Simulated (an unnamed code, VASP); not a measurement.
**Two plane-wave programs on TiAl3**

```
Ti Al
1.0
    -3.94796    0.00000    0.00000
     0.00000    3.94796    3.94796
     0.00000    3.94796   -3.94796
Ti Al
2 6
Direct
  0.00000 0.99321 0.99321
  0.00000 0.50679 0.50679
  0.50000 0.72682 0.77318
  0.50000 0.27318 0.22682
  0.50000 0.72682 0.22682
  0.50000 0.27318 0.77318
  0.00000 0.49540 0.00460
  0.00000 0.00460 0.49540
```

Change from the starting cell: mode 4 frozen in at -0.054 Å and mode 18 at -0.183 Å (largest displacements).

Alike in both runs: task single point; functional PBEsol; k mesh 10 × 8 × 8; occupations gaussian, width 0.15 eV; no spin polarisation.

|  | VASP | unnamed code |
| --- | --- | --- |
| version | VASP 6.6.1 | unnamed code |
| potentials or method | VASP PAW PBE potentials, release 64 (Ti_sv, Al) | scalar-relativistic, plane waves, PAW |
| plane-wave cutoff (eV) | 550 | 520 |
| valence electrons in the cell | 42 | 42 |

The unnamed code gave:

| Property | Result |
| --- | --- |
| gap on the k mesh at the Fermi level (eV) | none |
| pressure (GPa) | 2.4 |
| traceless stress, the component that is largest in VASP (GPa) | -1.33 |
| rms of the force components (eV/Å) | 0.731 |

Q: What did VASP give for the same quantities?

A: gap on the k mesh at the Fermi level (eV): none; pressure (GPa): 2.6; traceless stress, the component that is largest in VASP (GPa): -1.34; rms of the force components (eV/Å): 0.736.

VASP's potentials were made for PBE, not for PBEsol, and the unnamed code warns of the same on its side. Atom by atom the forces differ by 0.005 eV/Å (rms over components). A gap of «none» marks a metal or a gap that the smearing closes.

Time and hardware:

- unnamed code: 15 s of wall time on 4 threads of an Arm Neoverse V1, started by `dft run input.yaml --threads 4 --pin off --max-ram 8192MiB --backend cpu --events-out ev --progress --plain --runs-dir out`.

Each run was timed once on a shared host, so it is rough. A run may also have computed things that aren't shown. The unnamed code was a development build. These times show the scale of the cost.
